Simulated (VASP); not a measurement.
A run of VASP 6.6.1:

The input INCAR:

```
SYSTEM = Si4Cl
PREC     = Accurate       ! precision mode
ENCUT    = 400            ! plane-wave cutoff, eV
EDIFF    = 1E-6           ! SCF threshold, eV
ISMEAR   = 0              ! smearing method
SIGMA    = 0.03           ! smearing width, eV
LREAL    = .False.        ! projectors in reciprocal space
LASPH    = .True.         ! aspherical terms in the spheres
NELM     = 120            ! most SCF steps
ALGO     = Normal         ! electronic algorithm
ISIF     = 2              ! what is computed and relaxed
LWAVE    = .False.        ! write WAVECAR
LCHARG   = .False.        ! write CHGCAR
LDIPOL   = .True.       
IDIPOL   = 3            
DIPOL    = 0.5 0.5 0.500
GGA      = PE             ! functional
NBANDS   = 34             ! bands
GGA_COMPAT= .False.      
NELMDL   = -8
```

The input KPOINTS:

```
Automatic mesh
0
Gamma
  9 9 1
  0 0 0
```

The input POSCAR:

```
Si4Cl
1.0
    3.8466609236     -0.0000000289      0.0000000000
   -1.9233304368      3.3313060940      0.0000000000
    0.0000000000      0.0000000000     28.3675000000
Si Cl
8 2
Direct
    0.0000000000      0.0000000000      0.3192168110
    0.6666666667      0.3333333333      0.3466979110
    0.6666666667      0.3333333333      0.4301953436
    0.3333333333      0.6666666667      0.4583094260
    0.3333333333      0.6666666667      0.5416919858
    0.0000000000      0.0000000000      0.5698060730
    0.0000000000      0.0000000000      0.6533034946
    0.6666666667      0.3333333333      0.6807845968
    0.6666666667      0.3333333333      0.7539345857
    0.0000000000      0.0000000000      0.2460668229
```

Potentials or basis: VASP PAW PBE potentials, release 64 (Si, Cl).

Command:

```sh
$ cat potpaw_PBE.64/Si/POTCAR potpaw_PBE.64/Cl/POTCAR > POTCAR
$ mpirun -np 1 vasp_std > vasp.out
```

Hardware: 1 thread of Intel Xeon 8259CL, with other jobs on the host.

Estimate the wall time of this run.

Run time: 3.7 min on 1 thread of Intel Xeon 8259CL (shared host), peak memory 0.4 GiB. Counts: scf iterations 21, k points 12.
